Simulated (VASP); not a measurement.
Write the native input for VASP 6.6.1 that does the following.

```yaml
Task: single point
Functional: revPBE
Potentials_or_basis: VASP PAW PBE potentials, release 64 (Co)
Cutoff: 520 eV
k_mesh: 12 × 12 × 17
Occupations: fermi-dirac, width 0.1 eV
Spin: no spin polarisation
Dipole_correction: no
Further_INCAR_settings: ALGO = Normal; EDIFF = 1e-06; NBANDS = 20
```

The structure of Co lies in POSCAR:

```
Co
1.0
    3.9319555098      0.0000000000      0.0000000000
   -1.9659777549      3.4051733581      0.0000000000
    0.0000000000      0.0000000000      2.4109379996
Co
3
Direct
    0.0000000000      0.0000000000      0.0000000000
    0.3333333333      0.6666666667      0.5000000000
    0.6666666667      0.3333333333      0.5000000000
```

One way to write it, as run:

INCAR

```
SYSTEM = Co
PREC = Accurate
ENCUT = 520
EDIFF = 1E-6
ISMEAR = -1
SIGMA = 0.1
LREAL = .FALSE.
LASPH = .TRUE.
NELM = 80
ALGO = Normal
ISIF = 2
LWAVE = .FALSE.
LCHARG = .FALSE.
GGA = RE
NBANDS = 20
```

KPOINTS

```
regular mesh
0
G
  12 12 17
  0 0 0
```

Potentials or basis: VASP PAW PBE potentials, release 64 (Co).

Run with:

```bash
$ cat potpaw_PBE.64/Co/POTCAR > POTCAR
$ mpirun -np 1 vasp_std > vasp.out
```

Results of the run:

- Pressure: -0.4 GPa

Caveat: the PAW data sets were made with another functional, which shifts forces and pressure a little; the run has no spin polarisation.

Wall time 3.3 min on 1 thread of AMD EPYC 7R13 (shared host), peak memory 0.18 GiB.
